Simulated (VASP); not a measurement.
# Ga (I4/mmm) in VASP: single point with PBEsol+D4

Aim: the single point of Ga with PBEsol+D4.

Program: VASP 6.6.1. These are calculated values, not measurements. Logs are shortened: lines on timing, memory, paths and dates and some standing lists are left out, and cuts for length are marked.

## (1) The cell of the first run

Symmetry: I4/mmm, No. 139, tetragonal system. The conventional cell has a = 4.651 Å, b = 4.651 Å, c = 9.001 Å, α = 90.00°, β = 90.00°, γ = 90.00°.

## (2) Single point, PBEsol+D4

Contents of INCAR:

```
ALGO = Normal ; EDIFF = 1E-6
ENCUT = 500 ; GGA = PS
GGA_COMPAT = False ; ISIF = 2
ISMEAR = -1 ; IVDW = 13
LASPH = True ; LCHARG = True
LELF = True ; LREAL = False
LVHAR = True ; LWAVE = False
NBANDS = 12 ; NELM = 120
PREC = Accurate ; SIGMA = 0.1
```

Contents of KPOINTS:

```
k-points
0
Gamma
  7 7 7
```

Contents of POSCAR:

```
Ga
1.0
   -2.3256960000      2.3256960000      4.5006020000
    2.3256960000     -2.3256960000      4.5006020000
    2.3256960000      2.3256960000     -4.5006020000
Ga
1
Direct
    0.0000000000      0.0000000000      0.0000000000
```

Potentials or basis: VASP PAW PBE potentials, release 64 (Ga_d).

Started as:

```
cat potpaw_PBE.64/Ga_d/POTCAR > POTCAR
mpirun -np 1 vasp_std > vasp.out
```

OUTCAR:

```text
EDIFF = 1E-6
   ENCUT = 500
   GGA = PS
   ISIF = 2
   ISMEAR = -1
   IVDW = 13
   LASPH = True
   LREAL = False
   NELM = 120
   PREC = Accurate

 ion  position               nearest neighbor table
   1  0.000  0.000  0.000-

  LATTYP: Found a body centered tetragonal cell.
 ALAT       =     4.6513920000
 C/A-ratio  =     1.9351634951

  Lattice vectors:

 A1 = (  -2.3256960000,   2.3256960000,   4.5006020000)
 A2 = (   2.3256960000,  -2.3256960000,   4.5006020000)
 A3 = (   2.3256960000,   2.3256960000,  -4.5006020000)

Analysis of symmetry for initial positions (statically):
=====================================================================
 Subroutine PRICEL returns:
 Original cell was already a primitive cell.

 Routine SETGRP: Setting up the symmetry group for a
 body centered tetragonal supercell.

 Subroutine GETGRP returns: Found 16 space group operations
 (whereof 16 operations were pure point group operations)
 out of a pool of 16 trial point group operations.

The static configuration has the point symmetry D_4h.

Analysis of symmetry for dynamics (positions and initial velocities):
=====================================================================
 Subroutine PRICEL returns:
 Original cell was already a primitive cell.

 Routine SETGRP: Setting up the symmetry group for a
 body centered tetragonal supercell.

 Subroutine GETGRP returns: Found 16 space group operations
 (whereof 16 operations were pure point group operations)
 out of a pool of 16 trial point group operations.

The dynamic configuration has the point symmetry D_4h.

 Subroutine INISYM returns: Found 16 space group operations
 (whereof 16 operations are pure point group operations),
 and found     1 'primitive' translations

----------------------------------------------------------------------------------------

                                     Primitive cell

  volume of cell :      97.3725

  direct lattice vectors                    reciprocal lattice vectors
    -2.325696000  2.325696000  4.500602000     0.000000000  0.214989405  0.111096249
     2.325696000 -2.325696000  4.500602000     0.214989405  0.000000000  0.111096249
     2.325696000  2.325696000 -4.500602000     0.214989405  0.214989405  0.000000000

  length of vectors
     5.574328850  5.574328850  5.574328850     0.241997564  0.241997564  0.304040933

[... 84 lines left out ...]
   ISIF   =      2    stress and relaxation
   ISYM   =      2    0-nonsym 1-usesym 2-fastsym
   POTIM  = 0.5000    time-step for ionic-motion
   TEBEG  =    0.0;   TEEND  =   0.0 temperature during run
   PSTRESS=    0.0 pullay stress
   NELECT =      13.0000    total number of electrons
   NUPDOWN=      -1.0000    fix difference up-down
   EMIN   =  10.00;   EMAX   =-10.00  energy-range for DOS
   EFERMI =   0.00;   METHOD = LEGACY
   ISMEAR =    -1;   SIGMA  =   0.10  broadening in eV -4-tet -1-fermi 0-gaus
   EFERMI_NEDOS =   21; number of points for ismear=-14 and -15
   IALGO  =     38    algorithm
   IMIX   =      4    mixing-type and parameters
     AMIX     =   0.40;   BMIX     =  1.00
     AMIX_MAG =   1.60;   BMIX_MAG =  1.00
  volume/ion in A,a.u.               =      97.37       657.10
  Fermi-wavevector in a.u.,A,eV,Ry     =   0.836714  1.581160  9.525311  0.700091
  Thomas-Fermi vector in A             =   1.950484
   LORBIT       =      0    0 simple, 1 ext, 2 COOP (PROOUT), +10 PAW based schemes
   GGA     = PS    functional components
   LHFCALC =     F    Hartree Fock is set to
   AEXX    =    0.0000 exact exchange contribution
   IVDW    =    13    specifies the selected vdW correction
   LEPSILON=     F    determine dielectric tensor
   LRPA    =     F    only Hartree local field effects (RPA)
 non-spin polarized calculation
  energy-cutoff  :      500.00
  volume of cell :       97.37
 maximum number of plane-waves:      2491
 NGX is ok and might be reduce to    42

 number of electron      13.0000002 magnetization

 Free energy of the ion-electron system (eV)
  ---------------------------------------------------
  ext. energy  EPLUGINS =         0.00000000
  ---------------------------------------------------
  free energy    TOTEN  =        -1.04512172 eV

  energy without entropy =       -0.96469002  energy(sigma->0) =       -1.00490587

 E-fermi :  -1.3882     XC(G=0):  -5.0508

 val. band max:       -1.3928715287   @ k =  -0.4286   0.4286   0.1429
 cond. band min:      -1.3855966676   @ k =  -0.4286   0.4286   0.0000
 fundamental gap:      0.0072748612
 Fermi energy:        -1.3882080535

 k-point     1 :       0.0000    0.0000    0.0000
  band No.  band energies     occupation
      1     -17.3543      2.00000
      2     -17.3454      2.00000
      3     -17.3454      2.00000
      4     -17.3248      2.00000
      5     -17.3213      2.00000
      6      -7.4407      2.00000
      7       0.1720      0.00000
      8       0.7616      0.00000
      9       0.7616      0.00000
     10       1.5314      0.00000
     11       5.0909      0.00000
     12       5.1128      0.00000
[... 331 lines left out ...]
 k-point    24 :      -0.4286    0.4286    0.1429
  band No.  band energies     occupation
      1     -17.3529      2.00000
      2     -17.3462      2.00000
      3     -17.3456      2.00000
      4     -17.3226      2.00000
      5     -17.3208      2.00000
      6      -6.8331      2.00000
      7      -1.3929      1.02331
      8      -0.5701      0.00056
      9      -0.5560      0.00049
     10       3.1646      0.00000
     11       3.7491      0.00000
     12       6.0593      0.00000

 [... further k-points ...]

------------------------ aborting loop because EDIFF is reached ----------------------------------------

  DFT-D4 for vdW energy calculation

  Edisp (eV):   -0.10688

  FORCE on cell =-STRESS in cart. coord.  units (eV):
  Direction    XX          YY          ZZ          XY          YZ          ZX
  --------------------------------------------------------------------------------------
  -------------------------------------------------------------------------------------
  Total      -1.32555    -1.32555    -0.93709     0.00000    -0.00000     0.00000
  in kB     -21.81076   -21.81076   -15.41902     0.00000    -0.00000     0.00000
  external pressure =      -19.68 kB  Pullay stress =        0.00 kB

 VOLUME and BASIS-vectors are now :
 -----------------------------------------------------------------------------
  energy-cutoff  :      500.00
  volume of cell :       97.37
      direct lattice vectors                 reciprocal lattice vectors
    -2.325696000  2.325696000  4.500602000     0.000000000  0.214989405  0.111096249
     2.325696000 -2.325696000  4.500602000     0.214989405  0.000000000  0.111096249
     2.325696000  2.325696000 -4.500602000     0.214989405  0.214989405  0.000000000

 POSITION                                       TOTAL-FORCE (eV/Angst)
 -----------------------------------------------------------------------------------
      0.00000      0.00000      0.00000         0.000000      0.000000     -0.000000
 -----------------------------------------------------------------------------------
    total drift:                               -0.000000      0.000000     -0.000000

  FREE ENERGIE OF THE ION-ELECTRON SYSTEM (eV)
  ---------------------------------------------------
  free  energy   TOTEN  =        -1.1520028186 eV

  energy  without entropy=       -1.0715711162  energy(sigma->0) =       -1.11178697
```

stdout:

```text
POSCAR found type information on POSCAR Ga
 POSCAR found :  1 types and       1 ions
 scaLAPACK will be used
 -----------------------------------------------------------------------------
|                                                                             |
|                                                                             |
|     You enforced a specific xc type in the INCAR file but a different       |
|     I HOPE YOU KNOW WHAT YOU ARE DOING!                                     |
|                                                                             |
 -----------------------------------------------------------------------------

 LDA part: xc-table for (Slater+PW92), standard interpolation
 POSCAR, INCAR and KPOINTS ok, starting setup
 FFT: planning ... GRIDC
 FFT: planning ... GRID_SOFT
 FFT: planning ... GRID
 WAVECAR not read
 entering main loop
```

Run time: 92 s. Hardware: 1 thread of Intel Xeon 8481C, shared host; peak memory 0.25 GiB.

What came out:

* Free energy: -1.1520 eV
* Pressure: -2.0 GPa
* Band gap on the k mesh: zero (an odd number of electrons rules out a gap without spin polarisation)
* Dispersion energy per atom: -0.107 eV

Caveat: the nearest neighbours stand farther apart than a usual bond; the PAW data sets were made with another functional, which shifts forces and pressure a little.
